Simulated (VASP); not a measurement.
# Cr (Im-3m) in VASP: single point with PBE

Aim: the single point of Cr with PBE.

All numbers are computed with VASP 6.6.1; they aren't measurements. Logs are shortened: lines on timing, memory, paths and dates and some standing lists are left out, and cuts for length are marked.

## (1) The cell of the first run

The structure is cubic, space group Im-3m (No. 229). Conventional cell: a = 2.884 Å, b = 2.884 Å, c = 2.884 Å, α = 90.00°, β = 90.00°, γ = 90.00°. Within 3.3 Å of Cr (site symmetry m-3m) lie 14 Cr at 2.50 to 2.88 Å.

## (2) Single point, PBE, collinear spin, ferromagnetic start

Contents of INCAR:

```
SYSTEM = Cr
ALGO     = Normal         ! electronic algorithm
EDIFF    = 1E-6           ! SCF threshold, eV
ENCUT    = 500            ! plane-wave cutoff, eV
GGA      = PE             ! functional
GGA_COMPAT= .False.      
ISIF     = 2              ! what is computed and relaxed
ISMEAR   = -1             ! smearing method
ISPIN    = 2              ! spin polarisation
LASPH    = .True.         ! aspherical terms in the spheres
LCHARG   = .False.        ! write CHGCAR
LMAXMIX  = 4              ! l up to which the mixer works
LORBIT   = 11             ! projections on sites
LREAL    = .False.        ! projectors in reciprocal space
LWAVE    = .False.        ! write WAVECAR
MAGMOM   = 3              ! initial moments
NBANDS   = 16             ! bands
NELM     = 200            ! most SCF steps
PREC     = Accurate       ! precision mode
SIGMA    = 0.08           ! smearing width, eV
```

Contents of KPOINTS:

```
k-points
0
Gamma
  16 16 16
  0 0 0
```

Contents of POSCAR:

```
Cr
1.0
   -1.4419500000      1.4419500000      1.4419500000
    1.4419500000     -1.4419500000      1.4419500000
    1.4419500000      1.4419500000     -1.4419500000
Cr
1
Direct
    0.0000000000      0.0000000000      0.0000000000
```

Potentials or basis: VASP PAW PBE potentials, release 64 (Cr_pv).

Launch:

```bash
$ cat potpaw_PBE.64/Cr_pv/POTCAR > POTCAR
$ mpirun -np 1 vasp_std > vasp.out
```

OUTCAR:

```text
SYSTEM = Cr
   EDIFF = 1E-6
   ENCUT = 500
   GGA = PE
   ISIF = 2
   ISMEAR = -1
   ISPIN = 2
   LASPH = .True.
   LORBIT = 11
   LREAL = .False.
   NELM = 200
   PREC = Accurate

 ion  position               nearest neighbor table
   1  0.000  0.000  0.000-

  LATTYP: Found a body centered cubic cell.
 ALAT       =     2.8839000000

  Lattice vectors:

 A1 = (  -1.4419500000,   1.4419500000,   1.4419500000)
 A2 = (   1.4419500000,  -1.4419500000,   1.4419500000)
 A3 = (   1.4419500000,   1.4419500000,  -1.4419500000)

Analysis of symmetry for initial positions (statically):
=====================================================================
 Subroutine PRICEL returns:
 Original cell was already a primitive cell.

 Routine SETGRP: Setting up the symmetry group for a
 body centered cubic supercell.

 Subroutine GETGRP returns: Found 48 space group operations
 (whereof 48 operations were pure point group operations)
 out of a pool of 48 trial point group operations.

The static configuration has the point symmetry O_h .

Analysis of symmetry for dynamics (positions and initial velocities):
=====================================================================
 Subroutine PRICEL returns:
 Original cell was already a primitive cell.

 Routine SETGRP: Setting up the symmetry group for a
 body centered cubic supercell.

 Subroutine GETGRP returns: Found 48 space group operations
 (whereof 48 operations were pure point group operations)
 out of a pool of 48 trial point group operations.

The dynamic configuration has the point symmetry O_h .

Analysis of structural, dynamic, and magnetic symmetry:
=====================================================================
 Subroutine PRICEL returns:
 Original cell was already a primitive cell.

 Routine SETGRP: Setting up the symmetry group for a
 body centered cubic supercell.

 Subroutine GETGRP returns: Found 48 space group operations
 (whereof 48 operations were pure point group operations)
 out of a pool of 48 trial point group operations.

The overall configuration has the point symmetry O_h .

 Subroutine INISYM returns: Found 48 space group operations
 (whereof 48 operations are pure point group operations),
 and found     1 'primitive' translations

----------------------------------------------------------------------------------------

                                     Primitive cell

  volume of cell :      11.9925

  direct lattice vectors                    reciprocal lattice vectors
    -1.441950000  1.441950000  1.441950000     0.000000000  0.346752661  0.346752661
     1.441950000 -1.441950000  1.441950000     0.346752661  0.000000000  0.346752661
     1.441950000  1.441950000 -1.441950000     0.346752661  0.346752661  0.000000000

  length of vectors
     2.497530662  2.497530662  2.497530662     0.490382316  0.490382316  0.490382316

  position of ions in fractional coordinates (direct lattice)
     0.000000000  0.000000000  0.000000000

  ion indices of the primitive-cell ions
   primitive index   ion index
                 1           1

----------------------------------------------------------------------------------------

 KPOINTS: k-points

Automatic generation of k-mesh.
 Grid dimensions read from file:
 generate k-points for:   16   16   16

 Generating k-lattice:

  Cartesian coordinates                     Fractional coordinates (reciprocal lattice)
     0.000000000  0.021672041  0.021672041     0.062500000  0.000000000  0.000000000
     0.021672041  0.000000000  0.021672041     0.000000000  0.062500000  0.000000000
     0.021672041  0.021672041  0.000000000     0.000000000  0.000000000  0.062500000

  Length of vectors
     0.030648895  0.030648895  0.030648895

  Shift w.r.t. Gamma in fractional coordinates (k-lattice)
     0.000000000  0.000000000  0.000000000

 Subroutine IBZKPT returns following result:
 ===========================================

 Found    145 irreducible k-points:

 Following reciprocal coordinates:
            Coordinates               Weight
  0.000000  0.000000  0.000000      1.000000
  0.062500  0.000000  0.000000     12.000000
  0.125000  0.000000  0.000000     12.000000
  0.187500  0.000000  0.000000     12.000000
  0.250000  0.000000  0.000000     12.000000
  0.312500  0.000000  0.000000     12.000000
[... 16 lines left out ...]
  0.187500  0.187500  0.000000     24.000000
  0.250000  0.187500  0.000000     48.000000
 [... further k-points ...]
   k-points           NKPTS =    145   k-points in BZ     NKDIM =    145   number of bands    NBANDS=     16
   number of dos      NEDOS =    301   number of ions     NIONS =      1
   total plane-waves  NPLWV =   5832
   dimension x,y,z NGX =    18 NGY =   18 NGZ =   18
   dimension x,y,z NGXF=    36 NGYF=   36 NGZF=   36
   ions per type =               1
   NGX,Y,Z   is equivalent  to a cutoff of  11.98, 11.98, 11.98 a.u.
   NGXF,Y,Z  is equivalent  to a cutoff of  23.96, 23.96, 23.96 a.u.
 SYSTEM =  Cr
   PREC   = accura    normal or accurate (medium, high low for compatibility)
   ISTART =      0    job   : 0-new  1-cont  2-samecut
   ICHARG =      2    charge: 1-file 2-atom 10-const
   ISPIN  =      2    spin polarized calculation?
   LNONCOLLINEAR =      F non collinear calculations
   LSORBIT =      F    spin-orbit coupling
   LASPH  =      T    aspherical Exc in radial PAW
   ENCUT  =  500.0 eV  36.75 Ry    6.06 a.u.   4.55  4.55  4.55*2*pi/ulx,y,z
   NELM   =    200;   NELMIN=  2; NELMDL= -5     # of ELM steps
   EDIFF  = 0.1E-05   stopping-criterion for ELM
   LREAL  =      F    real-space projection
   EDIFFG = 0.1E-04   stopping-criterion for IOM
   NSW    =      0    number of steps for IOM
   IBRION =     -1    ionic relax: 0-MD 1-quasi-New 2-CG
   NFREE  =      0    steps in history (QN), initial steepest desc. (CG)
   ISIF   =      2    stress and relaxation
   ISYM   =      2    0-nonsym 1-usesym 2-fastsym
   POTIM  = 0.5000    time-step for ionic-motion
   TEBEG  =    0.0;   TEEND  =   0.0 temperature during run
   PSTRESS=    0.0 pullay stress
   NELECT =      12.0000    total number of electrons
   NUPDOWN=      -1.0000    fix difference up-down
   EMIN   =  10.00;   EMAX   =-10.00  energy-range for DOS
   EFERMI =   0.00;   METHOD = LEGACY
   ISMEAR =    -1;   SIGMA  =   0.08  broadening in eV -4-tet -1-fermi 0-gaus
   EFERMI_NEDOS =   21; number of points for ismear=-14 and -15
   IALGO  =     38    algorithm
   IMIX   =      4    mixing-type and parameters
     AMIX     =   0.40;   BMIX     =  1.00
     AMIX_MAG =   1.60;   BMIX_MAG =  1.00
  volume/ion in A,a.u.               =      11.99        80.93
  Fermi-wavevector in a.u.,A,eV,Ry     =   1.637439  3.094310 36.480015  2.681205
  Thomas-Fermi vector in A             =   2.728578
   LORBIT       =     11    0 simple, 1 ext, 2 COOP (PROOUT), +10 PAW based schemes
   GGA     = PE    functional components
   LHFCALC =     F    Hartree Fock is set to
   AEXX    =    0.0000 exact exchange contribution
   IVDW    =     0    specifies the selected vdW correction
   LEPSILON=     F    determine dielectric tensor
   LRPA    =     F    only Hartree local field effects (RPA)
 spin polarized calculation
  energy-cutoff  :      500.00
  volume of cell :       11.99
 maximum number of plane-waves:       321
   NGX =  9   NGY =  9   NGZ =  9

 number of electron      11.9999982 magnetization      -0.0062206

 number of electron      11.9999982 magnetization       0.0000319

 Free energy of the ion-electron system (eV)
  ---------------------------------------------------
  ext. energy  EPLUGINS =         0.00000000
  ---------------------------------------------------
  free energy    TOTEN  =        -9.51084532 eV

  energy without entropy =       -9.49638319  energy(sigma->0) =       -9.50361426

 E-fermi :  10.4163     XC(G=0): -13.4576

 val. band max:       10.4151310435   @ k =  -0.2500   0.3125   0.1250
 cond. band min:      10.4229747200   @ k =  -0.3125   0.3125   0.1875
 fundamental gap:      0.0078436765
 Fermi energy:        10.4162806949

 spin component 1

 k-point     1 :       0.0000    0.0000    0.0000
  band No.  band energies     occupation
      1     -32.3324      1.00000
      2     -32.3324      1.00000
      3     -32.3324      1.00000
      4       2.7264      1.00000
      5       9.5790      0.99997
      6       9.5790      0.99997
[... 8 lines left out ...]
     15      39.5933      0.00000
     16      43.8169      0.00000

 k-point     2 :       0.0625    0.0000    0.0000
  band No.  band energies     occupation
      1     -32.3646      1.00000
      2     -32.3423      1.00000
      3     -32.3325      1.00000
      4       2.8924      1.00000
      5       9.5163      0.99999
      6       9.5686      0.99997
[... 8 lines left out ...]
     15      39.9605      0.00000
     16      41.9712      0.00000
[... 387 lines left out ...]
      5       8.5508      1.00000
      6       8.7994      1.00000
[... 8 lines left out ...]
     15      39.0757      0.00000
     16      42.6519      0.00000

 k-point    24 :       0.2500    0.1875    0.0000
  band No.  band energies     occupation
      1     -32.9663      1.00000
      2     -32.5900      1.00000
      3     -32.4002      1.00000
      4       6.7656      1.00000
      5       8.3329      1.00000
      6       8.8682      1.00000
[... 8 lines left out ...]
     15      39.2680      0.00000
     16      43.4297      0.00000

 [... further k-points ...]

 spin component 2

 k-point     1 :       0.0000    0.0000    0.0000
  band No.  band energies     occupation
      1     -32.3324      1.00000
      2     -32.3324      1.00000
      3     -32.3324      1.00000
      4       2.7264      1.00000
      5       9.5790      0.99997
      6       9.5790      0.99997
[... 8 lines left out ...]
     15      39.5933      0.00000
     16      43.8169      0.00000

 k-point     2 :       0.0625    0.0000    0.0000
  band No.  band energies     occupation
      1     -32.3646      1.00000
      2     -32.3423      1.00000
      3     -32.3325      1.00000
      4       2.8924      1.00000
      5       9.5163      0.99999
      6       9.5686      0.99997
[... 8 lines left out ...]
     15      39.9606      0.00000
     16      41.9712      0.00000
[... 387 lines left out ...]
      5       8.5508      1.00000
      6       8.7995      1.00000
[... 8 lines left out ...]
     15      39.0757      0.00000
     16      42.6519      0.00000

 k-point    24 :       0.2500    0.1875    0.0000
  band No.  band energies     occupation
      1     -32.9663      1.00000
      2     -32.5900      1.00000
      3     -32.4002      1.00000
      4       6.7657      1.00000
      5       8.3329      1.00000
      6       8.8682      1.00000
[... 8 lines left out ...]
     15      39.2681      0.00000
     16      43.4298      0.00000

 [... further k-points ...]

------------------------ aborting loop because EDIFF is reached ----------------------------------------

  FORCE on cell =-STRESS in cart. coord.  units (eV):
  Direction    XX          YY          ZZ          XY          YZ          ZX
  --------------------------------------------------------------------------------------
  -------------------------------------------------------------------------------------
  Total       -0.7080376     -0.7080376     -0.7080376      0.0000000      0.0000000      0.0000000
  in kB      -94.5924121    -94.5924121    -94.5924121      0.0000000      0.0000000      0.0000000
  external PRESSURE =     -94.5924121 kB  Pullay stress =       0.0000000 kB

 VOLUME and BASIS-vectors are now :
 -----------------------------------------------------------------------------
  energy-cutoff  :      500.00
  volume of cell :       11.99
      direct lattice vectors                 reciprocal lattice vectors
    -1.441950000  1.441950000  1.441950000     0.000000000  0.346752661  0.346752661
     1.441950000 -1.441950000  1.441950000     0.346752661  0.000000000  0.346752661
     1.441950000  1.441950000 -1.441950000     0.346752661  0.346752661  0.000000000

 POSITION                                       TOTAL-FORCE (eV/Angst)
 -----------------------------------------------------------------------------------
      0.00000      0.00000      0.00000         0.000000      0.000000      0.000000
 -----------------------------------------------------------------------------------
    total drift:                                0.000000      0.000000      0.000000

  FREE ENERGIE OF THE ION-ELECTRON SYSTEM (eV)
  ---------------------------------------------------
  free  energy   TOTEN  =        -9.5108453223 eV

  energy  without entropy=       -9.4963831897  energy(sigma->0) =       -9.50361426

 total charge

# of ion       s       p       d       tot
------------------------------------------
    1        0.427   6.382   4.168  10.978

 magnetization (x)

# of ion       s       p       d       tot
------------------------------------------
    1       -0.000   0.000   0.000   0.000
```

It took 41 s on 1 thread of Intel Xeon 8259CL, shared host; peak memory 0.16 GiB.

Results:

- Free energy: -9.5108 eV
- Pressure: -9.5 GPa
- Band gap on the k mesh: zero (filled and empty bands overlap)
- Net moment: 0.00 μB per cell
- Valence electrons inside the program's atomic spheres: Cr 10.98

Levels at points of the mesh, in eV from the Fermi level:
Spin up:
| k point | band 3 | band 4 | band 5 | band 6 | band 7 | band 8 | band 9 | band 10 |
| --- | --- | --- | --- | --- | --- | --- | --- | --- |
| (0.00, 0.00, 0.00) | -42.75 | -7.69 | -0.84 | -0.84 | -0.84 | 1.12 | 1.12 | 7.11 |
| (0.50, 0.00, 0.00) | -42.75 | -4.22 | -2.30 | 1.06 | 1.11 | 1.43 | 2.71 | 7.10 |
| (0.50, 0.50, 0.50) | -43.31 | -4.06 | -4.06 | 2.34 | 2.34 | 2.34 | 7.11 | 10.30 |
Spin down:
```
           k point  band 4  band 5  band 6  band 7  band 8  band 9
(0.00, 0.00, 0.00)   -7.69   -0.84   -0.84   -0.84    1.12    1.12
(0.50, 0.00, 0.00)   -4.22   -2.30    1.06    1.11    1.43    2.71
(0.50, 0.50, 0.50)   -4.06   -4.06    2.34    2.34    2.34    7.11
```

Caveat: the cell stands under tension; the moments typed at the start vanished in this run.
